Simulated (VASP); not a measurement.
LiNbO3, 10 atoms in the cell. Symmetry: R3c, No. 161, trigonal system. Conventional cell: a = 5.033 Å, b = 5.033 Å, c = 13.601 Å, α = 90.00°, β = 90.00°, γ = 120.00°. Within 2.6 Å of Li (site symmetry 3) lie 6 O at 1.97 to 2.18 Å. Nb (site symmetry 3) has 6 O at 1.87 to 2.10 Å within 2.5 Å. O (site symmetry 1) has 2 Nb at 1.87 to 2.10 Å and 2 Li at 1.97 to 2.18 Å within 2.5 Å. 

```yaml
Program: VASP 6.6.1
Task: single point
Functional: r2SCAN
Potentials_or_basis: VASP PAW PBE potentials, release 64 (Li_sv, Nb_sv, O)
Cutoff: 520 eV
k_mesh: 6 × 6 × 6
Occupations: fermi-dirac, width 0.02 eV
Spin: no spin polarisation
Dipole_correction: no
Further_INCAR_settings: ALGO = Normal; EDIFF = 1e-07; NBANDS = 45
```

Potentials or basis: VASP PAW PBE potentials, release 64 (Li_sv, Nb_sv, O).

Run with:

```sh
$ cat potpaw_PBE.64/Li_sv/POTCAR potpaw_PBE.64/Nb_sv/POTCAR potpaw_PBE.64/O/POTCAR > POTCAR
$ cp INCAR.step1 INCAR
$ mpirun -np 1 vasp_std > vasp.out
$ cp INCAR.step2 INCAR
$ mpirun -np 1 vasp_std > vasp.out
```

Hardware: 1 thread of Intel Xeon 8259CL (shared host).

**Question.** How long does it take, and how much memory?

**Answer.** Run time: 19 min on 1 thread of Intel Xeon 8259CL, with other jobs on the host, peak memory 0.33 GiB. Counts: k points 32.
